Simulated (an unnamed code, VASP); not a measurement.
**One calculation of Au, two programs**

File INCAR:

```
SYSTEM = Au
PREC = Accurate
ENCUT = 600
EDIFF = 1E-7
ISMEAR = 0
SIGMA = 0.1
LREAL = .False.
LASPH = .True.
NELM = 100
ALGO = Fast
ISIF = 3
LWAVE = .False.
LCHARG = .False.
GGA = PE
IBRION = 2
NSW = 90
EDIFFG = -0.04
```

Contents of KPOINTS:

```
Automatic mesh
0
Gamma
  4 4 4
  0 0 0
```

Contents of POSCAR:

```
Au
1.0
    0.0000000000      3.3021459200      3.3021459200
    3.3021459200      0.0000000000      3.3021459200
    3.3021459200      3.3021459200      0.0000000000
Au
4
Direct
    0.1250000000      0.1250000000      0.1250000000
    0.1250000000      0.1250000000      0.6250000000
    0.1250000000      0.6250000000      0.1250000000
    0.6250000000      0.1250000000      0.1250000000
```

Input for the unnamed code:

```yaml
crystal:
  lattice:
    - [0.0, 3.30214592, 3.30214592]
    - [3.30214592, 0.0, 3.30214592]
    - [3.30214592, 3.30214592, 0.0]
  atoms:
    - { symbol: Au, position: [0.125, 0.125, 0.125] }
    - { symbol: Au, position: [0.125, 0.125, 0.625] }
    - { symbol: Au, position: [0.125, 0.625, 0.125] }
    - { symbol: Au, position: [0.625, 0.125, 0.125] }
basis:
  ecutwfc: 420
kpoints:
  mp_grid: { grid: [4, 4, 4] }
hamiltonian:
  xc: pbe
scf:
  occupations: { method: gaussian, width: 0.1 }
  lower_state_search: "off"
output:
  forces: true
  stress: true
  eigenvalues: true
relax:
  adjacent_minimum: "off"
  f_tol: 0.04
  max_steps: 70
  cell: { stress_tol: 0.4 }
```

Alike in both runs: task relaxation of cell and atoms; functional PBE; k mesh 4 × 4 × 4; occupations gaussian, width 0.1 eV; no spin polarisation.

|  | VASP | unnamed code |
| --- | --- | --- |
| version | VASP 6.6.1 | unnamed code |
| potentials or method | VASP PAW PBE potentials, release 64 (Au), cutoff 600 eV | scalar-relativistic, plane waves, PAW |
| valence electrons in the cell | 44 | 76 |

|  | VASP | unnamed code | unnamed code less VASP |
| --- | --- | --- | --- |
| gap on the k mesh at the Fermi level, each at its own relaxed structure (eV) | none | none | - |
| relaxed volume (Å³/atom) | 29.39 | 29.34 | -0.047 |
| relaxed length of the cell vector where the two differ most in proportion (Å) | 5.498 | 5.495 | -0.0030 |

A gap of «none» marks a metal or a gap that the smearing closes. VASP's potentials hold 44 valence electrons a cell and the unnamed code's 76, so a difference there can come from the potentials and not from the codes.

The k mesh is coarse, so the values compare programs but aren't converged. Spin-orbit coupling is off throughout. Noted on VASP's run: the volume moved by over 15 %.

Time and hardware:

|  | unnamed code | VASP |
| --- | --- | --- |
| wall time | 37 s | not given |
| run on | 1 thread | 1 core |
| processor | Arm Neoverse N1 | Intel Xeon 8259CL |
| launch command | `dft run input.yaml --threads 1 --pin off --max-ram 2560MiB --backend cpu --events-out ev --progress --plain --runs-dir out` | `mpirun -np 1 vasp_std > vasp.out` |

Each time is that of a single run on a shared host, so it is rough. The unnamed code's time covers its whole relaxation, of 10 steps. The unnamed code was a development build. These times show the scale of the cost.
